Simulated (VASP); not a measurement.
# TaNbW (Fmm2) in VASP: single point with LDA

Aim: the single point of TaNbW with LDA.

All numbers are computed with VASP 6.6.1; they aren't measurements. Logs are shortened: lines on timing, memory, paths and dates and some standing lists are left out, and cuts for length are marked.

### 1 The cell of the first run

It takes space group Fmm2 (No. 42, orthorhombic). Conventional cell: a = 3.232 Å, b = 4.674 Å, c = 13.761 Å, α = 90.00°, β = 90.00°, γ = 90.00°. Within 3.6 Å of Ta (site symmetry mm2) lie 4 W at 2.75 to 3.22 Å and 6 Ta at 2.84 to 3.23 Å and 4 Nb at 2.89 to 3.35 Å. Within 3.7 Å of Nb (site symmetry mm2) lie 4 W at 2.78 to 3.25 Å and 6 Nb at 2.84 to 3.23 Å and 4 Ta at 2.89 to 3.35 Å. Within 3.6 Å of W (site symmetry mm2) lie 4 Ta at 2.75 to 3.22 Å and 4 Nb at 2.78 to 3.25 Å and 6 W at 2.84 to 3.23 Å.

### 2 Single point, LDA

INCAR reads:

```
SYSTEM = TaNbW
ALGO = Normal
EDIFF = 1E-6
ENCUT = 500
GGA = CA
GGA_COMPAT = .False.
ISIF = 2
ISMEAR = -1
LASPH = .True.
LCHARG = .False.
LREAL = .False.
LWAVE = .False.
NBANDS = 26
NELM = 120
PREC = Accurate
SIGMA = 0.05
```

KPOINTS reads:

```
k-points
0
Gamma
  11 11 11
  0 0 0
```

POSCAR reads:

```
TaNbW
1.0
    0.0000000000      2.3371238900      6.8807441800
    1.6158218600      0.0000000000      6.8807441800
    1.6158218600      2.3371238900      0.0000000000
Ta Nb W
1 1 1
Direct
    0.6710551500      0.6710551500      0.3289448500
    0.9965620600      0.9965620600      0.0034379400
    0.3323857900      0.3323857900      0.6676142100
```

Potentials or basis: VASP PAW LDA potentials, release 64 (Ta_pv, Nb_sv, W_sv).

Run with:

```sh
cat potpaw_LDA.64/Ta_pv/POTCAR potpaw_LDA.64/Nb_sv/POTCAR potpaw_LDA.64/W_sv/POTCAR > POTCAR
mpirun -np 1 vasp_std > vasp.out
```

OUTCAR:

```text
SYSTEM = TaNbW
   EDIFF = 1E-6
   ENCUT = 500
   GGA = CA
   ISIF = 2
   ISMEAR = -1
   LASPH = .True.
   LREAL = .False.
   NELM = 120
   PREC = Accurate

 ion  position               nearest neighbor table
   1  0.671  0.671  0.329-   3 2.75   3 2.75   2 2.89   2 2.89   3 3.22   3 3.22
   2  0.997  0.997  0.003-   3 2.78   3 2.78   1 2.89   1 2.89   3 3.25   3 3.25
   3  0.332  0.332  0.668-   1 2.75   1 2.75   2 2.78   2 2.78   1 3.22   1 3.22   2 3.25   2 3.25

  LATTYP: Found a face centered orthorhombic cell.
 ALAT       =     3.2316437200
 B/A-ratio  =     1.4463994750
 C/A-ratio  =     4.2583556705

  Lattice vectors:

 A1 = (   0.0000000000,   2.3371238900,   6.8807441800)
 A2 = (   1.6158218600,   0.0000000000,   6.8807441800)
 A3 = (   1.6158218600,   2.3371238900,   0.0000000000)

Analysis of symmetry for initial positions (statically):
=====================================================================
 Subroutine PRICEL returns:
 Original cell was already a primitive cell.

 Routine SETGRP: Setting up the symmetry group for a
 face centered orthorhombic supercell.

 Subroutine GETGRP returns: Found  4 space group operations
 (whereof  4 operations were pure point group operations)
 out of a pool of  8 trial point group operations.

The static configuration has the point symmetry C_2v.

Analysis of symmetry for dynamics (positions and initial velocities):
=====================================================================
 Subroutine PRICEL returns:
 Original cell was already a primitive cell.

 Routine SETGRP: Setting up the symmetry group for a
 face centered orthorhombic supercell.

 Subroutine GETGRP returns: Found  4 space group operations
 (whereof  4 operations were pure point group operations)
 out of a pool of  8 trial point group operations.

The dynamic configuration has the point symmetry C_2v.

 Subroutine INISYM returns: Found  4 space group operations
 (whereof  4 operations are pure point group operations),
 and found     1 'primitive' translations

----------------------------------------------------------------------------------------

                                     Primitive cell

  volume of cell :      51.9686

  direct lattice vectors                    reciprocal lattice vectors
     0.000000000  2.337123890  6.880744180    -0.309440052  0.213938167  0.072666559
     1.615821860  0.000000000  6.880744180     0.309440052 -0.213938167  0.072666559
     1.615821860  2.337123890  0.000000000     0.309440052  0.213938167 -0.072666559

  length of vectors
     7.266827956  7.067921954  2.841307509     0.383148944  0.383148944  0.383148944
[... 84 lines left out ...]
   LREAL  =      F    real-space projection
   EDIFFG = 0.1E-04   stopping-criterion for IOM
   NSW    =      0    number of steps for IOM
   IBRION =     -1    ionic relax: 0-MD 1-quasi-New 2-CG
   NFREE  =      0    steps in history (QN), initial steepest desc. (CG)
   ISIF   =      2    stress and relaxation
   ISYM   =      2    0-nonsym 1-usesym 2-fastsym
   POTIM  = 0.5000    time-step for ionic-motion
   TEBEG  =    0.0;   TEEND  =   0.0 temperature during run
   PSTRESS=    0.0 pullay stress
   NELECT =      38.0000    total number of electrons
   NUPDOWN=      -1.0000    fix difference up-down
   EMIN   =  10.00;   EMAX   =-10.00  energy-range for DOS
   EFERMI =   0.00;   METHOD = LEGACY
   ISMEAR =    -1;   SIGMA  =   0.05  broadening in eV -4-tet -1-fermi 0-gaus
   EFERMI_NEDOS =   21; number of points for ismear=-14 and -15
   IALGO  =     38    algorithm
   IMIX   =      4    mixing-type and parameters
     AMIX     =   0.40;   BMIX     =  1.00
     AMIX_MAG =   1.60;   BMIX_MAG =  1.00
  volume/ion in A,a.u.               =      17.32       116.90
  Fermi-wavevector in a.u.,A,eV,Ry     =   1.474877  2.787114 29.596241  2.175262
  Thomas-Fermi vector in A             =   2.589595
   LORBIT       =      0    0 simple, 1 ext, 2 COOP (PROOUT), +10 PAW based schemes
   GGA     = CA    functional components
   LHFCALC =     F    Hartree Fock is set to
   AEXX    =    0.0000 exact exchange contribution
   IVDW    =     0    specifies the selected vdW correction
   LEPSILON=     F    determine dielectric tensor
   LRPA    =     F    only Hartree local field effects (RPA)
 non-spin polarized calculation
  energy-cutoff  :      500.00
  volume of cell :       51.97
 maximum number of plane-waves:      1334
 NGX is ok and might be reduce to    54
   NGX = 27   NGY = 25   NGZ = 11

 number of electron      37.9999999 magnetization

 Free energy of the ion-electron system (eV)
  ---------------------------------------------------
  ext. energy  EPLUGINS =         0.00000000
  ---------------------------------------------------
  free energy    TOTEN  =       -38.25457510 eV

  energy without entropy =      -38.23172366  energy(sigma->0) =      -38.24314938

 E-fermi :   8.8982     XC(G=0): -13.0773

 val. band max:        8.8968412285   @ k =   0.0909   0.0909   0.0000
 cond. band min:       8.9011736022   @ k =   0.4545   0.3636   0.0909
 fundamental gap:      0.0043323737
 Fermi energy:         8.8981957677

 k-point     1 :       0.0000    0.0000    0.0000
  band No.  band energies     occupation
      1     -64.0916      2.00000
      2     -44.9942      2.00000
      3     -28.6177      2.00000
      4     -28.2939      2.00000
      5     -28.1335      2.00000
      6     -24.6156      2.00000
[... 685 lines left out ...]
     25      13.2256      0.00000
     26      13.4722      0.00000

 [... further k-points ...]

------------------------ aborting loop because EDIFF is reached ----------------------------------------

  FORCE on cell =-STRESS in cart. coord.  units (eV):
  Direction    XX          YY          ZZ          XY          YZ          ZX
  --------------------------------------------------------------------------------------
  -------------------------------------------------------------------------------------
  Total       -3.1116472     -3.5242575     -3.3856881      0.0000000      0.0000000      0.0000000
  in kB      -95.9312963   -108.6519658   -104.3799083      0.0000000      0.0000000      0.0000000
  external PRESSURE =    -102.9877235 kB  Pullay stress =       0.0000000 kB

 VOLUME and BASIS-vectors are now :
 -----------------------------------------------------------------------------
  energy-cutoff  :      500.00
  volume of cell :       51.97
      direct lattice vectors                 reciprocal lattice vectors
     0.000000000  2.337123890  6.880744180    -0.309440052  0.213938167  0.072666559
     1.615821860  0.000000000  6.880744180     0.309440052 -0.213938167  0.072666559
     1.615821860  2.337123890  0.000000000     0.309440052  0.213938167 -0.072666559

 POSITION                                       TOTAL-FORCE (eV/Angst)
 -----------------------------------------------------------------------------------
      1.61582      2.33712      9.23472         0.000000      0.000000     -0.066634
      1.61582      2.33712     13.71418         0.000000      0.000000     -0.062086
      1.61582      2.33712      4.57412         0.000000      0.000000      0.128719
 -----------------------------------------------------------------------------------
    total drift:                                0.000000      0.000000     -0.000334

  FREE ENERGIE OF THE ION-ELECTRON SYSTEM (eV)
  ---------------------------------------------------
  free  energy   TOTEN  =       -38.2545751046 eV

  energy  without entropy=      -38.2317236599  energy(sigma->0) =      -38.24314938
```

stdout:

```text
POSCAR found type information on POSCAR TaNbW
 POSCAR found :  3 types and       3 ions
 scaLAPACK will be used
 LDA part: xc-table for (Slater(with rela. corr.)+CA(PZ))
 , standard interpolation
 POSCAR, INCAR and KPOINTS ok, starting setup
 FFT: planning ... GRIDC
 FFT: planning ... GRID_SOFT
 FFT: planning ... GRID
 WAVECAR not read
 entering main loop
```

Wall time 17 min (1 thread of Oxide Virtual Turin-like, shared host); peak memory 0.41 GiB.

Results:

* Free energy: -38.2546 eV
* Pressure: -10.3 GPa
* Largest force: 0.129 eV/Å
* Band gap on the k mesh: zero (bands 19 and 20 overlap by 3.02 eV)

Forces in eV/Å, atoms in the order of the input:
```
Ta   0.000  0.000 -0.067
Nb   0.000  0.000 -0.062
W    0.000  0.000  0.129
```

Stress tensor (GPa, compression positive):
```
 -9.59   0.00   0.00
  0.00 -10.87   0.00
  0.00   0.00 -10.44
```

Caveat: the cell stands under tension; spin-orbit coupling is left out, which moves the levels of the heavy elements.
